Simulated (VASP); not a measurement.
A run of VASP 6.6.1 is set up as follows.

Contents of INCAR:

```
  ALGO = Fast
  EDIFF = 1E-6
  ENCUT = 520
  GGA = CA
  ISIF = 2
  ISMEAR = -1
  LASPH = True
  LCHARG = False
  LREAL = False
  LWAVE = False
  NBANDS = 34
  NELM = 100
  PREC = Accurate
  SIGMA = 0.05
```

KPOINTS

```
k-points
0
Gamma
  8 8 8
```

The input POSCAR:

```
CuSn3
1.0
   -2.2248696410      2.2248696410      4.8380137264
    2.2248696410     -2.2248696410      4.8380137264
    2.2248696410      2.2248696410     -4.8380137264
Sn Cu
3 1
Direct
    0.5000000000      0.5000000000      0.0000000000
    0.2500000000      0.7500000000      0.5000000000
    0.7500000000      0.2500000000      0.5000000000
    0.0000000000      0.0000000000      0.0000000000
```

Potentials or basis: VASP PAW LDA potentials, release 64 (Sn_d, Cu).

The run is started by

```console
$ cat potpaw_LDA.64/Sn_d/POTCAR potpaw_LDA.64/Cu/POTCAR > POTCAR
$ mpirun -np 1 vasp_std > vasp.out
```

**Question.** What does it give for the pressure?

**Answer.** -4.8 GPa.

**Question.** What does it give for the band gap on the k mesh?

**Answer.** Zero (an odd number of electrons rules out a gap without spin polarisation).

Stress tensor (GPa, compression positive):
```
-4.73  0.00  0.00
 0.00 -4.73  0.00
 0.00  0.00 -4.92
```

Caveat: the cell stands under tension; spin-orbit coupling is left out, which moves the levels of the heavy elements.

Run time: the LDA single point behind this (4 atoms in its input) needed 4.3 min on one MPI rank of Intel Xeon Platinum 8559C (Emerald Rapids). The host was shared with other jobs, which can slow a run.
